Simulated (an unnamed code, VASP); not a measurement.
**CdSiAg2Te4 in VASP and in the unnamed code**

The input INCAR:

```
SYSTEM = CdSiAg2Te4
PREC = Accurate
ENCUT = 520
EDIFF = 1E-6
ISMEAR = 0
SIGMA = 0.01
LREAL = .FALSE.
LASPH = .TRUE.
NELM = 100
ALGO = Normal
ISIF = 2
LWAVE = .FALSE.
LCHARG = .FALSE.
GGA = PE
NBANDS = 41
```

KPOINTS

```
Automatic mesh
0
G
  6 6 6
  0 0 0
```

The input POSCAR:

```
CdSiAg2Te4
1.0
   -3.1533842201      3.1533842201      6.1270985509
    3.1533842201     -3.1533842201      6.1270985509
    3.1533842201      3.1533842201     -6.1270985509
Ag Cd Si Te
2 1 1 4
Direct
    0.0000000000      0.0000000000      0.0000000000
    0.7500000000      0.2500000000      0.5000000000
    0.2500000000      0.7500000000      0.5000000000
    0.5000000000      0.5000000000      0.0000000000
    0.1469586647      0.6102277191      0.9909242763
    0.3897722809      0.3806965572      0.5367309456
    0.6193034428      0.1560343884      0.0090757237
    0.8439656116      0.8530413353      0.4632690544
```

Input for the unnamed code:

```yaml
crystal:
  lattice:
    - [-3.1533842201, 3.1533842201, 6.1270985509]
    - [3.1533842201, -3.1533842201, 6.1270985509]
    - [3.1533842201, 3.1533842201, -6.1270985509]
  atoms:
    - { symbol: Ag, position: [0.0, 0.0, 0.0] }
    - { symbol: Ag, position: [0.75, 0.25, 0.5] }
    - { symbol: Cd, position: [0.25, 0.75, 0.5] }
    - { symbol: Si, position: [0.5, 0.5, 0.0] }
    - { symbol: Te, position: [0.1469586647, 0.6102277191, 0.9909242763] }
    - { symbol: Te, position: [0.3897722809, 0.3806965572, 0.5367309456] }
    - { symbol: Te, position: [0.6193034428, 0.1560343884, 0.0090757237] }
    - { symbol: Te, position: [0.8439656116, 0.8530413353, 0.4632690544] }
kpoints:
  mp_grid: { grid: [6, 6, 6] }
hamiltonian:
  xc: pbe
scf:
  occupations: { method: fixed }
  n_extra_bands: 6
output:
  forces: true
  stress: true
  eigenvalues: true
```

Alike in both runs: task single point; functional PBE; k mesh 6 × 6 × 6; no spin polarisation.

|  | VASP | unnamed code |
| --- | --- | --- |
| version | VASP 6.6.1 | unnamed code |
| potentials or method | VASP PAW PBE potentials, release 64 (Ag, Cd, Si, Te) | plane waves, PAW |
| plane-wave cutoff (eV) | 520 | 420 |
| occupations | gaussian, width 0.01 eV | fixed |
| valence electrons in the cell | 62 | 126 |

|  | VASP | unnamed code | unnamed code less VASP |
| --- | --- | --- | --- |
| gap on the k mesh at the Fermi level (eV) | 0.72 | 0.72 | -0.002 |
| pressure (GPa) | 3.0 | 2.9 | -0.03 |
| traceless stress, the component that is largest in VASP (GPa) | -0.07 | -0.07 | +0.003 |
| rms of the force components (eV/Å) | 0.075 | 0.067 | -0.0081 |

Atom by atom the forces differ by 0.011 eV/Å (rms over components). VASP's potentials hold 62 valence electrons a cell and the unnamed code's 126, so a difference there can come from the potentials and not from the codes.

Neither program's run includes spin-orbit coupling.

Run times:

- unnamed code: 38 s of wall time on 2 threads of an Arm Neoverse V1, started by `dft run input.yaml --threads 2 --pin off --max-ram 3686MiB --backend cpu --events-out ev --progress --plain --runs-dir out`.

Each time is that of a single run on a shared host, so it is rough. A run may also have computed things that aren't shown. The unnamed code was a development build.
